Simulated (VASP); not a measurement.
Here is a VASP 6.6.1 calculation.

The input POSCAR:

```
Sn
1.0
    0.0000000000      3.1896436215      3.1896436215
    3.1896436215      0.0000000000      3.1896436215
    3.1896436215      3.1896436215      0.0000000000
Sn
2
Direct
    0.7500000000      0.7500000000      0.7500000000
    0.5000000000      0.5000000000      0.5000000000
```

Contents of INCAR.step1:

```
ALGO = Normal
EDIFF = 1E-4
ENCUT = 520
GGA = PE
ISMEAR = -1
LASPH = T
LCHARG = F
LREAL = F
LWAVE = T
NBANDS = 21
NELM = 100
PREC = Accurate
SIGMA = 0.05
```

The input INCAR.step2:

```
ALGO = Normal
EDIFF = 1E-7
ENCUT = 520
ISIF = 2
ISMEAR = -1
ISTART = 1
IVDW = 12
LASPH = T
LCHARG = F
LMIXTAU = T
LREAL = F
LWAVE = F
METAGGA = R2SCAN
NBANDS = 21
NELM = 100
PREC = Accurate
SIGMA = 0.05
VDW_A1 = 0.49484001
VDW_A2 = 5.73083694
VDW_S6 = 1.0
VDW_S8 = 0.78981345
```

Contents of KPOINTS:

```
k-points
0
Gamma
  7 7 7
```

Potentials or basis: VASP PAW PBE potentials, release 64 (Sn_d).

The run is started by

```console
$ cat potpaw_PBE.64/Sn_d/POTCAR > POTCAR
$ cp INCAR.step1 INCAR
$ mpirun -np 1 vasp_std > vasp.out
$ cp INCAR.step2 INCAR
$ mpirun -np 1 vasp_std > vasp.out
```

Question: Predict the pressure.

Answer: 3.8 GPa.

Question: What does it give for the dispersion energy per atom?

Answer: -0.154 eV.

Caveat: the PAW data sets were made with another functional, which shifts forces and pressure a little; pairwise dispersion overbinds metals, which lowers pressure and volume.

Timing: the r2SCAN+D3(BJ) single point behind this (2 atoms in its input) needed 42 s on one MPI rank of Intel Xeon 6975P-C (Granite Rapids). The host was shared with other jobs, which can slow a run.
